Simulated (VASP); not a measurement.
# TmGa3Hg3As2N4 (P1) in VASP: notebook

Runs on TmGa3Hg3As2N4. Level: PBE. Tasks: single point.

Program: VASP 6.6.1. These are calculated values, not measurements. Logs are shortened: lines on timing, memory, paths and dates and some standing lists are left out, and cuts for length are marked.

## (1) The cell of the first run

The typed cell holds 13 atoms: a = 3.146 Å, b = 8.144 Å, c = 9.815 Å, α = 86.52°, β = 80.86°, γ = 89.98°.

## (2) Single point, PBE

INCAR

```
SYSTEM = TmGa3Hg3As2N4
PREC = Accurate ; ENCUT = 600
EDIFF = 1E-6 ; ISMEAR = 0
SIGMA = 0.1 ; LREAL = .False.
LASPH = .True. ; NELM = 200
ALGO = Normal ; ISIF = 2
LWAVE = .False. ; LCHARG = .False.
GGA = PE ; NBANDS = 69
GGA_COMPAT = .False. ; LMAXMIX = 6
KPAR = 4
```

KPOINTS

```
Automatic mesh
0
Gamma
  10 4 4
  0 0 0
```

POSCAR

```
TmGa3Hg3As2N4
1.0
    3.1456500977     -0.0025120154      0.0053593861
    0.0093807231      8.1434877165     -0.0125150840
    1.5435982541      0.6093779323      9.6738749787
Tm Ga Hg As N
1 3 3 2 4
Direct
    0.9444449775      0.9649489295      0.0348357640
    0.9314609427      0.3266761652      0.0609294763
    0.0335299937      0.6935163800      0.8548683022
    0.5503096367      0.3337527983      0.8212016982
    0.7550674338      0.3012768296      0.4121590339
    0.3477335370      0.6424609185      0.2311974701
    0.1672520936      0.7851069758      0.5876087475
    0.3050864834      0.9323721158      0.3128495493
    0.6409918477      0.1375451121      0.6390014228
    0.0231961281      0.4553796337      0.8756882841
    0.8511728690      0.4410123862      0.2230636947
    0.4921484240      0.8014895426      0.9383495844
    0.4576056329      0.1844622125      0.0082479722
```

Potentials or basis: VASP PAW PBE potentials, release 64 (Tm_3, Ga_d, Hg, As, N), 4f in core.

Command:

```console
$ cat potpaw_PBE.64/Tm_3/POTCAR potpaw_PBE.64/Ga_d/POTCAR potpaw_PBE.64/Hg/POTCAR potpaw_PBE.64/As/POTCAR potpaw_PBE.64/N/POTCAR > POTCAR
$ mpirun -np 4 vasp_std > vasp.out
```

OUTCAR:

```text
SYSTEM = TmGa3Hg3As2N4
   PREC = Accurate
   ENCUT = 600
   EDIFF = 1E-6
   ISMEAR = 0
   LREAL = .False.
   LASPH = .True.
   NELM = 200
   ISIF = 2
   GGA = PE

 ion  position               nearest neighbor table
   1  0.944  0.965  0.035-  12 2.30  12 2.30  13 2.38  13 2.38   3 2.90   2 2.97   8 3.11   8 3.12
                             6 3.52   6 3.52
   2  0.931  0.327  0.061-  11 1.87  10 2.02  13 2.04  13 2.04   4 2.80   4 2.80   1 2.97   5 3.40

   3  0.034  0.694  0.855-  10 1.94  12 2.00  12 2.00   7 2.65   1 2.90
   4  0.550  0.334  0.821-  10 1.95  10 1.95  13 2.12   9 2.45   2 2.80   2 2.80
   5  0.755  0.301  0.412-  11 2.10   9 2.50   2 3.40   6 3.55   6 3.56
   6  0.348  0.642  0.231-  11 2.28  11 2.28   8 2.54   1 3.52   1 3.52   5 3.55   5 3.56   7 3.71

   7  0.167  0.785  0.588-   3 2.65   8 2.85   9 3.34   9 3.34   6 3.71
   8  0.305  0.932  0.313-   6 2.54   7 2.85   1 3.11   1 3.12
   9  0.641  0.138  0.639-   4 2.45   5 2.50   7 3.34   7 3.34
  10  0.023  0.455  0.876-   3 1.94   4 1.95   4 1.95   2 2.02
  11  0.851  0.441  0.223-   2 1.87   5 2.10   6 2.28   6 2.28
  12  0.492  0.801  0.938-   3 2.00   3 2.00   1 2.30   1 2.30
  13  0.458  0.184  0.008-   2 2.04   2 2.04   4 2.12   1 2.38   1 2.38

  LATTYP: Found a triclinic cell.
 ALAT       =     9.8151869130
 B/A-ratio  =     0.3204886157
 C/A-ratio  =     0.8296839182
 COS(alpha) =     0.0003507418
 COS(beta)  =     0.0607515617
 COS(gamma) =     0.1588956680

  Lattice vectors:

 A1 = (   1.5435982541,   0.6093779323,   9.6738749787)
 A2 = (   3.1456500977,  -0.0025120154,   0.0053593861)
 A3 = (   0.0093807231,   8.1434877165,  -0.0125150840)

Analysis of symmetry for initial positions (statically):
=====================================================================
 Subroutine PRICEL returns:
 Original cell was already a primitive cell.

 Routine SETGRP: Setting up the symmetry group for a
 triclinic supercell.

 Subroutine GETGRP returns: Found  1 space group operations
 (whereof  1 operations were pure point group operations)
 out of a pool of  2 trial point group operations.

The static configuration has the point symmetry C_1 .

Analysis of symmetry for dynamics (positions and initial velocities):
=====================================================================
 Subroutine PRICEL returns:
 Original cell was already a primitive cell.

 Routine SETGRP: Setting up the symmetry group for a
 triclinic supercell.

 Subroutine GETGRP returns: Found  1 space group operations
 (whereof  1 operations were pure point group operations)
 out of a pool of  2 trial point group operations.

The dynamic configuration has the point symmetry C_1 .

 Subroutine INISYM returns: Found  1 space group operations
 (whereof  1 operations are pure point group operations),
 and found     1 'primitive' translations

----------------------------------------------------------------------------------------

                                     Primitive cell

  volume of cell :     247.7684

  direct lattice vectors                    reciprocal lattice vectors
     3.145650098 -0.002512015  0.005359386     0.317985355 -0.000444230 -0.050710903
     0.009380723  8.143487716 -0.012515084     0.000111260  0.122785466 -0.007752270
     1.543598254  0.609377932  9.673874979    -0.000176022  0.000159094  0.103389258

  length of vectors
     3.145655666  8.143502736  9.815186913     0.322003849  0.123030000  0.103389531

  position of ions in fractional coordinates (direct lattice)
     0.944444977  0.964948929  0.034835764
     0.931460943  0.326676165  0.060929476
     0.033529994  0.693516380  0.854868302
     0.550309637  0.333752798  0.821201698
     0.755067434  0.301276830  0.412159034
     0.347733537  0.642460918  0.231197470
     0.167252094  0.785106976  0.587608747
     0.305086483  0.932372116  0.312849549
     0.640991848  0.137545112  0.639001423
     0.023196128  0.455379634  0.875688284
     0.851172869  0.441012386  0.223063695
     0.492148424  0.801489543  0.938349584
     0.457605633  0.184462213  0.008247972

  ion indices of the primitive-cell ions
   primitive index   ion index
                 1           1
                 2           2
                 3           3
                 4           4
                 5           5
                 6           6
                 7           7
                 8           8
                 9           9
                10          10
                11          11
                12          12
                13          13

----------------------------------------------------------------------------------------

 KPOINTS: Automatic mesh

Automatic generation of k-mesh.
 Grid dimensions read from file:
 generate k-points for:   10    4    4

 Generating k-lattice:

  Cartesian coordinates                     Fractional coordinates (reciprocal lattice)
     0.031798536 -0.000044423 -0.005071090     0.100000000 -0.000000000  0.000000000
     0.000027815  0.030696367 -0.001938068    -0.000000000  0.250000000  0.000000000
    -0.000044005  0.000039773  0.025847315     0.000000000  0.000000000  0.250000000

  Length of vectors
     0.032200385  0.030757500  0.025847383

  Shift w.r.t. Gamma in fractional coordinates (k-lattice)
     0.000000000  0.000000000  0.000000000

 Subroutine IBZKPT returns following result:
 ===========================================

 Found     84 irreducible k-points:

 Following reciprocal coordinates:
            Coordinates               Weight
  0.000000  0.000000  0.000000      1.000000
  0.100000 -0.000000 -0.000000      2.000000
  0.200000 -0.000000 -0.000000      2.000000
  0.300000 -0.000000  0.000000      2.000000
  0.400000 -0.000000  0.000000      2.000000
  0.500000 -0.000000  0.000000      1.000000
[... 16 lines left out ...]
  0.000000  0.000000  0.250000      2.000000
  0.100000 -0.000000  0.250000      2.000000
 [... further k-points ...]
   k-points           NKPTS =     84   k-points in BZ     NKDIM =     84   number of bands    NBANDS=     69
   number of dos      NEDOS =    301   number of ions     NIONS =     13
   total plane-waves  NPLWV = 156800
   dimension x,y,z NGX =    28 NGY =   70 NGZ =   80
   dimension x,y,z NGXF=    56 NGYF=  140 NGZF=  160
   ions per type =               1   3   3   2   4
   NGX,Y,Z   is equivalent  to a cutoff of  14.80, 14.29, 13.55 a.u.
   NGXF,Y,Z  is equivalent  to a cutoff of  29.60, 28.58, 27.10 a.u.
 SYSTEM =  TmGa3Hg3As2N4
   PREC   = accura    normal or accurate (medium, high low for compatibility)
   ISTART =      0    job   : 0-new  1-cont  2-samecut
   ICHARG =      2    charge: 1-file 2-atom 10-const
   ISPIN  =      1    spin polarized calculation?
   LNONCOLLINEAR =      F non collinear calculations
   LSORBIT =      F    spin-orbit coupling
   LASPH  =      T    aspherical Exc in radial PAW
   ENCUT  =  600.0 eV  44.10 Ry    6.64 a.u.   6.28 16.26 19.60*2*pi/ulx,y,z
   NELM   =    200;   NELMIN=  2; NELMDL= -5     # of ELM steps
   EDIFF  = 0.1E-05   stopping-criterion for ELM
   LREAL  =      F    real-space projection
   EDIFFG = 0.1E-04   stopping-criterion for IOM
   NSW    =      0    number of steps for IOM
   IBRION =     -1    ionic relax: 0-MD 1-quasi-New 2-CG
   NFREE  =      0    steps in history (QN), initial steepest desc. (CG)
   ISIF   =      2    stress and relaxation
   ISYM   =      2    0-nonsym 1-usesym 2-fastsym
   POTIM  = 0.5000    time-step for ionic-motion
   TEBEG  =    0.0;   TEEND  =   0.0 temperature during run
   PSTRESS=    0.0 pullay stress
   NELECT =     114.0000    total number of electrons
   NUPDOWN=      -1.0000    fix difference up-down
   EMIN   =  10.00;   EMAX   =-10.00  energy-range for DOS
   EFERMI =   0.00;   METHOD = LEGACY
   ISMEAR =     0;   SIGMA  =   0.10  broadening in eV -4-tet -1-fermi 0-gaus
   EFERMI_NEDOS =   21; number of points for ismear=-14 and -15
   IALGO  =     38    algorithm
   IMIX   =      4    mixing-type and parameters
     AMIX     =   0.40;   BMIX     =  1.00
     AMIX_MAG =   1.60;   BMIX_MAG =  1.00
  volume/ion in A,a.u.               =      19.06       128.62
  Fermi-wavevector in a.u.,A,eV,Ry     =   1.263847  2.388325 21.732712  1.597309
  Thomas-Fermi vector in A             =   2.397183
   LORBIT       =      0    0 simple, 1 ext, 2 COOP (PROOUT), +10 PAW based schemes
   GGA     = PE    functional components
   LHFCALC =     F    Hartree Fock is set to
   AEXX    =    0.0000 exact exchange contribution
   IVDW    =     0    specifies the selected vdW correction
   LEPSILON=     F    determine dielectric tensor
   LRPA    =     F    only Hartree local field effects (RPA)
 non-spin polarized calculation
 Gauss-broadening in eV      SIGMA  =   0.10
  energy-cutoff  :      600.00
  volume of cell :      247.77
 maximum number of plane-waves:      8301
 NGX is ok and might be reduce to    28
   NGX = 13   NGY = 33   NGZ = 39

 number of electron     113.9999999 magnetization

 Free energy of the ion-electron system (eV)
  ---------------------------------------------------
  ext. energy  EPLUGINS =         0.00000000
  ---------------------------------------------------
  free energy    TOTEN  =       -57.80049886 eV

  energy without entropy =      -57.79025130  energy(sigma->0) =      -57.79537508

 E-fermi :   3.2312     XC(G=0): -10.0385

 val. band max:        3.1976394490   @ k =   0.0000   0.5000   0.5000
 cond. band min:       3.2752034519   @ k =   0.2000   0.5000   0.0000
 fundamental gap:      0.0775640030
 Fermi energy:         3.2311718025

 k-point     1 :       0.0000    0.0000    0.0000
  band No.  band energies     occupation
      1     -21.8855      2.00000
      2     -21.8752      2.00000
      3     -21.2846      2.00000
      4     -12.9870      2.00000
      5     -12.2718      2.00000
      6     -12.0060      2.00000
[... 61 lines left out ...]
     68       7.7270      0.00000
     69       8.4354      0.00000

 k-point     2 :       0.1000   -0.0000   -0.0000
  band No.  band energies     occupation
      1     -21.8747      2.00000
      2     -21.8589      2.00000
      3     -21.3747      2.00000
      4     -12.9520      2.00000
      5     -12.2415      2.00000
      6     -11.9972      2.00000
[... 61 lines left out ...]
     68       7.8770      0.00000
     69       8.4683      0.00000

 k-point     3 :       0.2000   -0.0000   -0.0000
  band No.  band energies     occupation
      1     -21.8481      2.00000
      2     -21.8146      2.00000
      3     -21.6021      2.00000
      4     -12.8718      2.00000
      5     -12.1712      2.00000
      6     -11.9833      2.00000
[... 1501 lines left out ...]
     68       7.8335      0.00000
     69       8.2347      0.00000

 k-point    24 :       0.1000   -0.0000    0.2500
  band No.  band energies     occupation
      1     -21.8747      2.00000
      2     -21.8589      2.00000
      3     -21.3747      2.00000
      4     -12.9515      2.00000
      5     -12.2410      2.00000
      6     -11.9980      2.00000
[... 61 lines left out ...]
     68       7.9583      0.00000
     69       8.3241      0.00000

 [... further k-points ...]

------------------------ aborting loop because EDIFF is reached ----------------------------------------

  FORCE on cell =-STRESS in cart. coord.  units (eV):
  Direction    XX          YY          ZZ          XY          YZ          ZX
  --------------------------------------------------------------------------------------
  -------------------------------------------------------------------------------------
  Total        0.6417335      0.7567950      0.7021612     -0.0061119     -0.1976268      0.0074781
  in kB        4.1497261      4.8937639      4.5404782     -0.0395225     -1.2779402      0.0483567
  external PRESSURE =       4.5279894 kB  Pullay stress =       0.0000000 kB

 VOLUME and BASIS-vectors are now :
 -----------------------------------------------------------------------------
  energy-cutoff  :      600.00
  volume of cell :      247.77
      direct lattice vectors                 reciprocal lattice vectors
     3.145650098 -0.002512015  0.005359386     0.317985355 -0.000444230 -0.050710903
     0.009380723  8.143487716 -0.012515084     0.000111260  0.122785466 -0.007752270
     1.543598254  0.609377932  9.673874979    -0.000176022  0.000159094  0.103389258

 POSITION                                       TOTAL-FORCE (eV/Angst)
 -----------------------------------------------------------------------------------
      3.03372      7.87691      0.32998        -0.001211      0.026968      0.015550
      3.02717      2.69507      0.59033        -0.001296      0.027929      0.026941
      1.43155      6.16850      8.26139         0.000736     -0.017219      0.015023
      3.00182      3.21695      7.94297         0.000145      0.016684     -0.014699
      3.01421      2.70271      3.98745         0.000080     -0.057330      0.101333
      1.45675      5.37189      2.23040        -0.001488      0.046328     -0.003369
      1.44051      6.75116      5.67552        -0.000150     -0.004415      0.000691
      1.45136      7.78264      3.01643         0.000736      0.057059      0.028239
      3.00399      1.50788      6.18333         0.000124     -0.044920      0.052589
      1.42895      4.24195      8.46572         0.000689      0.022258     -0.019572
      3.02595      3.72517      2.15693         0.001018     -0.025461     -0.160805
      3.00408      7.09749      9.07008         0.000526     -0.061435     -0.045661
      1.45393      1.50604      0.07993         0.000089      0.013554      0.003740
 -----------------------------------------------------------------------------------
    total drift:                               -0.000287     -0.001164      0.001359

  FREE ENERGIE OF THE ION-ELECTRON SYSTEM (eV)
  ---------------------------------------------------
  free  energy   TOTEN  =       -57.8004988627 eV

  energy  without entropy=      -57.7902512998  energy(sigma->0) =      -57.79537508
```

It took 21 min on 4 MPI ranks of Intel Xeon Platinum 8259CL at 2.50GHz (Skylake/Cascade Lake), shared host; peak memory 1.6 GiB.

Results:

```
Free energy            : -57.8005 eV
Pressure               : 0.5 GPa
Largest force          : 0.163 eV/Å
Band gap on the k mesh : zero (bands 57 and 58 overlap by 1.88 eV)
```

Forces on the atoms (eV/Å):
```
Tm  -0.001  0.027  0.016
Ga  -0.001  0.028  0.027
Ga   0.001 -0.017  0.015
Ga   0.000  0.017 -0.015
Hg   0.000 -0.057  0.101
Hg  -0.001  0.046 -0.003
Hg   0.000 -0.004  0.001
As   0.001  0.057  0.028
As   0.000 -0.045  0.053
N    0.001  0.022 -0.020
N    0.001 -0.025 -0.161
N    0.001 -0.061 -0.046
N    0.000  0.014  0.004
```

Stress tensor (GPa, compression positive):
```
 0.41  0.00  0.00
 0.00  0.49 -0.13
 0.00 -0.13  0.45
```

Caveat: spin-orbit coupling is left out, which moves the levels of the heavy elements; the 4f electrons are frozen in the core, so they carry no moment and show no levels; the run has no spin polarisation.

(Part 1 of 2 ends here.)
